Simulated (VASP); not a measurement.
# Pb (I4_1/amd) in VASP: single point with LDA

Aim: the single point of Pb with LDA.

All numbers are computed with VASP 6.6.1; they aren't measurements. Logs are shortened: lines on timing, memory, paths and dates and some standing lists are left out, and cuts for length are marked.

## 1. The cell of the first run

It takes space group I4_1/amd (No. 141, tetragonal). Conventional cell: a = 5.009 Å, b = 5.009 Å, c = 6.878 Å, α = 90.00°, β = 90.00°, γ = 90.00°. Pb (site symmetry -4m2) has 4 Pb at 3.04 Å within 4.0 Å.

## 2. Single point, LDA (equal xx and yy strain of +3 %)

INCAR

```
SYSTEM = Pb
ALGO = Normal ; EDIFF = 1E-7
ENCUT = 520 ; ISIF = 2
ISMEAR = -1 ; LASPH = .True.
LCHARG = .False. ; LREAL = .False.
LWAVE = .False. ; NBANDS = 21
NELM = 100 ; PREC = Accurate
SIGMA = 0.05
```

KPOINTS

```
k-points
0
Gamma
  8 8 8
  0 0 0
```

POSCAR

```
Pb
1.0
    0.0000000000      3.5421700572      3.4390000555
    3.5421700572      0.0000000000      3.4390000555
    3.5421700572      3.5421700572      0.0000000000
Pb
2
Direct
    0.0000000000      0.0000000000      0.0000000000
    0.2500000000      0.2500000000      0.2500000000
```

Potentials or basis: VASP PAW LDA potentials, release 64 (Pb_d).

Launch:

```bash
> cat potpaw_LDA.64/Pb_d/POTCAR > POTCAR
> mpirun -np 1 vasp_std > vasp.out
```

OUTCAR:

```text
SYSTEM = Pb
   EDIFF = 1E-7
   ENCUT = 520
   ISIF = 2
   ISMEAR = -1
   LASPH = .True.
   LREAL = .False.
   NELM = 100
   PREC = Accurate

 ion  position               nearest neighbor table
   1  0.000  0.000  0.000-   2 3.04   2 3.04   2 3.04   2 3.04
   2  0.250  0.250  0.250-   1 3.04   1 3.04   1 3.04   1 3.04

  LATTYP: Found a body centered tetragonal cell.
 ALAT       =     5.0093849351
 C/A-ratio  =     1.3730228761

  Lattice vectors:

 A1 = (   0.0000000000,  -3.5421700572,  -3.4390000555)
 A2 = (   0.0000000000,   3.5421700572,  -3.4390000555)
 A3 = (   3.5421700572,   0.0000000000,   3.4390000555)

Analysis of symmetry for initial positions (statically):
=====================================================================
 Subroutine PRICEL returns:
 Original cell was already a primitive cell.

 Routine SETGRP: Setting up the symmetry group for a
 body centered tetragonal supercell.

 Subroutine GETGRP returns: Found 16 space group operations
 (whereof  8 operations were pure point group operations)
 out of a pool of 16 trial point group operations.

The static configuration has the point symmetry D_2d.
 The point group associated with its full space group is D_4h.

Analysis of symmetry for dynamics (positions and initial velocities):
=====================================================================
 Subroutine PRICEL returns:
 Original cell was already a primitive cell.

 Routine SETGRP: Setting up the symmetry group for a
 body centered tetragonal supercell.

 Subroutine GETGRP returns: Found 16 space group operations
 (whereof  8 operations were pure point group operations)
 out of a pool of 16 trial point group operations.

The dynamic configuration has the point symmetry D_2d.
 The point group associated with its full space group is D_4h.

 Subroutine INISYM returns: Found 16 space group operations
 (whereof  8 operations are pure point group operations),
 and found     1 'primitive' translations

----------------------------------------------------------------------------------------

                                     Primitive cell

  volume of cell :      86.2981

  direct lattice vectors                    reciprocal lattice vectors
     0.000000000  3.542170057  3.439000056    -0.141156407  0.141156407  0.145391100
     3.542170057  0.000000000  3.439000056     0.141156407 -0.141156407  0.145391100
     3.542170057  3.542170057  0.000000000     0.141156407  0.141156407 -0.145391100

  length of vectors
     4.936971754  4.936971754  5.009384935     0.246959176  0.246959176  0.246959176
[... 74 lines left out ...]
   ICHARG =      2    charge: 1-file 2-atom 10-const
   ISPIN  =      1    spin polarized calculation?
   LNONCOLLINEAR =      F non collinear calculations
   LSORBIT =      F    spin-orbit coupling
   LASPH  =      T    aspherical Exc in radial PAW
   ENCUT  =  520.0 eV  38.22 Ry    6.18 a.u.   9.18  9.18  9.31*2*pi/ulx,y,z
   NELM   =    100;   NELMIN=  2; NELMDL= -5     # of ELM steps
   EDIFF  = 0.1E-06   stopping-criterion for ELM
   LREAL  =      F    real-space projection
   EDIFFG = 0.1E-05   stopping-criterion for IOM
   NSW    =      0    number of steps for IOM
   IBRION =     -1    ionic relax: 0-MD 1-quasi-New 2-CG
   NFREE  =      0    steps in history (QN), initial steepest desc. (CG)
   ISIF   =      2    stress and relaxation
   ISYM   =      2    0-nonsym 1-usesym 2-fastsym
   POTIM  = 0.5000    time-step for ionic-motion
   TEBEG  =    0.0;   TEEND  =   0.0 temperature during run
   PSTRESS=    0.0 pullay stress
   NELECT =      28.0000    total number of electrons
   NUPDOWN=      -1.0000    fix difference up-down
   EMIN   =  10.00;   EMAX   =-10.00  energy-range for DOS
   EFERMI =   0.00;   METHOD = LEGACY
   ISMEAR =    -1;   SIGMA  =   0.05  broadening in eV -4-tet -1-fermi 0-gaus
   EFERMI_NEDOS =   21; number of points for ismear=-14 and -15
   IALGO  =     38    algorithm
   IMIX   =      4    mixing-type and parameters
     AMIX     =   0.40;   BMIX     =  1.00
     AMIX_MAG =   1.60;   BMIX_MAG =  1.00
  volume/ion in A,a.u.               =      43.15       291.18
  Fermi-wavevector in a.u.,A,eV,Ry     =   1.124934  2.125818 17.217864  1.265477
  Thomas-Fermi vector in A             =   2.261609
   LORBIT       =      0    0 simple, 1 ext, 2 COOP (PROOUT), +10 PAW based schemes
   GGA     = CA    functional components
   LHFCALC =     F    Hartree Fock is set to
   AEXX    =    0.0000 exact exchange contribution
   IVDW    =     0    specifies the selected vdW correction
   LEPSILON=     F    determine dielectric tensor
   LRPA    =     F    only Hartree local field effects (RPA)
 non-spin polarized calculation
  energy-cutoff  :      520.00
  volume of cell :       86.30
 maximum number of plane-waves:      2349
 NGX is ok and might be reduce to    40

 number of electron      27.9999996 magnetization

 Free energy of the ion-electron system (eV)
  ---------------------------------------------------
  ext. energy  EPLUGINS =         0.00000000
  ---------------------------------------------------
  free energy    TOTEN  =        -7.84236849 eV

  energy without entropy =       -7.83825046  energy(sigma->0) =       -7.84030947

 E-fermi :   3.5606     XC(G=0):  -8.5153

 val. band max:        3.5226551956   @ k =  -0.1250   0.1250   0.0000
 cond. band min:       3.5892390689   @ k =   0.1250  -0.0000   0.0000
 fundamental gap:      0.0665838733
 Fermi energy:         3.5605988902

 k-point     1 :       0.0000    0.0000    0.0000
  band No.  band energies     occupation
      1     -13.5238      2.00000
      2     -13.5089      2.00000
      3     -13.5089      2.00000
      4     -13.4469      2.00000
      5     -13.4405      2.00000
      6     -13.0799      2.00000
[... 565 lines left out ...]
     20      10.7491      0.00000
     21      11.6475      0.00000

 [... further k-points ...]
[... 5 lines left out ...]
  --------------------------------------------------------------------------------------
  -------------------------------------------------------------------------------------
  Total       -1.3047625     -1.3047625     -1.0862372      0.0000000      0.0000000      0.0000000
  in kB      -24.2237325    -24.2237325    -20.1666729      0.0000000      0.0000000      0.0000000
  external PRESSURE =     -22.8713793 kB  Pullay stress =       0.0000000 kB

 VOLUME and BASIS-vectors are now :
 -----------------------------------------------------------------------------
  energy-cutoff  :      520.00
  volume of cell :       86.30
      direct lattice vectors                 reciprocal lattice vectors
     0.000000000  3.542170057  3.439000056    -0.141156407  0.141156407  0.145391100
     3.542170057  0.000000000  3.439000056     0.141156407 -0.141156407  0.145391100
     3.542170057  3.542170057  0.000000000     0.141156407  0.141156407 -0.145391100

 POSITION                                       TOTAL-FORCE (eV/Angst)
 -----------------------------------------------------------------------------------
      0.00000      0.00000      0.00000         0.000000      0.000000     -0.000000
      1.77109      1.77109      1.71950        -0.000000     -0.000000      0.000000
 -----------------------------------------------------------------------------------
    total drift:                               -0.000000      0.000000      0.000000

  FREE ENERGIE OF THE ION-ELECTRON SYSTEM (eV)
  ---------------------------------------------------
  free  energy   TOTEN  =        -7.8423684863 eV

  energy  without entropy=       -7.8382504623  energy(sigma->0) =       -7.84030947
```

Run time: 3.5 min. Hardware: 1 thread of Intel Xeon 8259CL, shared host; peak memory 0.21 GiB.

What came out:

| Item | Value |
| --- | --- |
| Free energy | -7.8424 eV |
| Pressure | -2.3 GPa |
| Band gap on the k mesh | zero (bands 14 and 15 overlap by 0.92 eV) |

Caveat: the cell differs from its parent crystal (equal xx and yy strain of +3 %); spin-orbit coupling is left out, which moves the levels of the heavy elements.

The gap in the log of VASP goes by the Fermi energy; the results here count the filled bands.